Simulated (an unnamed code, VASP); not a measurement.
**Ca2Al2O: VASP beside the unnamed code**

```
Ca Al O
1.0
     4.69926    0.00000    0.00000
     0.00000    4.69926    0.00000
     0.00000    0.00000    4.21422
Ca Al O
2 2 1
Cartesian
  2.3496 2.3496 2.1071
  0.0000 0.0000 2.1071
  2.3496 0.0000 2.1071
  0.0000 2.3496 2.1071
  0.0000 0.0000 0.0000
```

Alike in both runs: task relaxation of cell and atoms; functional PBE; k mesh 4 × 4 × 4; occupations gaussian, width 0.1 eV; no spin polarisation.

```csv
,VASP,unnamed code
version,VASP 6.6.1,unnamed code
potentials or method,"VASP PAW PBE potentials, release 64 (Ca_sv, Al, O), cutoff 600 eV","scalar-relativistic, plane waves, PAW"
valence electrons in the cell,32,32
```

|  | VASP | unnamed code | unnamed code less VASP |
| --- | --- | --- | --- |
| gap on the k mesh at the Fermi level, each at its own relaxed structure (eV) | none | none | - |
| relaxed volume (Å³/atom) | 32.70 | 34.18 | +1.480 |
| relaxed length of the cell vector where the two differ most in proportion (Å) | 6.242 | 6.386 | +0.1439 |

A gap of «none» marks a metal or a gap that the smearing closes.

The k mesh is coarse, so the values compare programs but aren't converged. Noted on VASP's run: the volume moved by over 15 %.

Run times:

|  | VASP | unnamed code |
| --- | --- | --- |
| wall time | not given | 57 s |
| run on | 1 core | 1 thread |
| processor | virtual AMD Turin | Intel Xeon at 2.5 GHz (Skylake/Cascade Lake) |
| launch command | `mpirun -np 1 vasp_std > vasp.out` | `dft run input.yaml --threads 1 --pin off --max-ram 2560MiB --backend cpu --events-out ev --progress --plain --runs-dir out` |

Each time is that of a single run on a host shared with other jobs, which can slow it. The unnamed code's time covers its whole relaxation, of 11 steps. The unnamed code was a development build. These times show the scale of the cost.
